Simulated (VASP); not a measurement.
Runs of VASP 6.6.1 on TiN. The structure is that of space group Fm-3m (No. 225), or close to it. The cells are those of the table. 

| fixed moment (μB) | cell | pressure (GPa) | moment (μB) |
| --- | --- | --- | --- |
| 0.75 | a = 3.042 Å, angles 60.0°, 2 atoms | -5.4 | 0.75 |
| 0.625 | a = 3.003 Å, angles 60.0°, 2 atoms | 3.6 | 0.62 |
| 0.125 | a = 3.003 Å, angles 60.0°, 2 atoms | (c) | 0.12 |
| 0.25 | a = 3.042 Å, angles 60.0°, 2 atoms | -9.0 | 0.25 |
| 0.875 | a = 3.003 Å, angles 60.0°, 2 atoms | 6.6 | 0.88 |
| 0.375 | a = 3.003 Å, angles 60.0°, 2 atoms | (a) | 0.38 |
| 1.0 | a = 3.042 Å, angles 60.0°, 2 atoms | (b) | 1.00 |
| 0.75 | a = 3.003 Å, angles 60.0°, 2 atoms | 4.9 | 0.75 |

Alike in all rows: task single point; level PBE; potentials or basis VASP PAW PBE potentials, release 64 (Ti_sv, N); spin collinear; k mesh 20 × 20 × 20; cutoff (eV) 520; smearing gaussian 0.15 eV.

Q: Fill in the values left out.

A: (a) 1.6; (b) -1.8; (c) 0.7.

Caveats: the total moment is fixed, so each spin has its own Fermi level and the state may be an excited one; the cell stands under pressure (at least some runs); the cell stands under tension (at least some runs).

Cost: 8 timed runs behind this (PBE single point; inputs of 2 atoms) needed 1.9 to 5.7 min of wall time each (median 2.9 min), on one MPI rank of Intel Xeon Platinum 8488C (Sapphire Rapids) or virtual AMD Turin. Launch command: `mpirun -np 1 vasp_std > vasp.out`. The hosts were shared, so the times are rough.
